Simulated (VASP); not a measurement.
A run of VASP 6.6.1 is set up as follows.

INCAR

```
PREC     = Accurate       # precision mode
ENCUT    = 500            # plane-wave cutoff, eV
EDIFF    = 1E-6           # SCF threshold, eV
ISMEAR   = 0              # smearing method
SIGMA    = 0.2            # smearing width, eV
LREAL    = F              # projectors in reciprocal space
LASPH    = T              # aspherical terms in the spheres
NELM     = 120            # most SCF steps
ALGO     = Normal         # electronic algorithm
ISIF     = 2              # what is computed and relaxed
LWAVE    = F              # write WAVECAR
LCHARG   = T              # write CHGCAR
GGA      = PE             # functional
LELF     = T              # ELF
LVHAR    = T            
NBANDS   = 18             # bands
GGA_COMPAT= F
```

File KPOINTS:

```
regular mesh
0
Gamma
  5 5 5
```

POSCAR

```
Si3Br
1.0
    5.7562164232      0.0000000033      0.0000000000
   -2.8781082145      4.9850296505      0.0000000000
    0.0000000000      0.0000000000      2.6304172960
Si Br
3 1
Direct
    0.5000000000      0.0000000000      0.0000000000
    0.0000000000      0.5000000000      0.0000000000
    0.5000000000      0.5000000000      0.0000000000
    0.0000000000      0.0000000000      0.0000000000
```

Potentials or basis: VASP PAW PBE potentials, release 64 (Si, Br).

Run with:

```bash
$ cat potpaw_PBE.64/Si/POTCAR potpaw_PBE.64/Br/POTCAR > POTCAR
$ mpirun -np 1 vasp_std > vasp.out
```

(1) What does it give for the pressure?

(2) What does it give for the band gap on the k mesh?

Results:

(1) 0.2 GPa.

(2) zero (an odd number of electrons rules out a gap without spin polarisation).

Caveat: the k points lie up to 0.48 Å⁻¹ apart, too coarse for converged energies and pressures of a metal; an odd number of electrons without spin polarisation forces a metal; a magnetic or distorted state may lie lower.

The PBE single point behind this (4 atoms in its input) needed 16 s of wall time on one MPI rank of Intel Xeon (Emerald Rapids). The host was shared, so the time is rough.
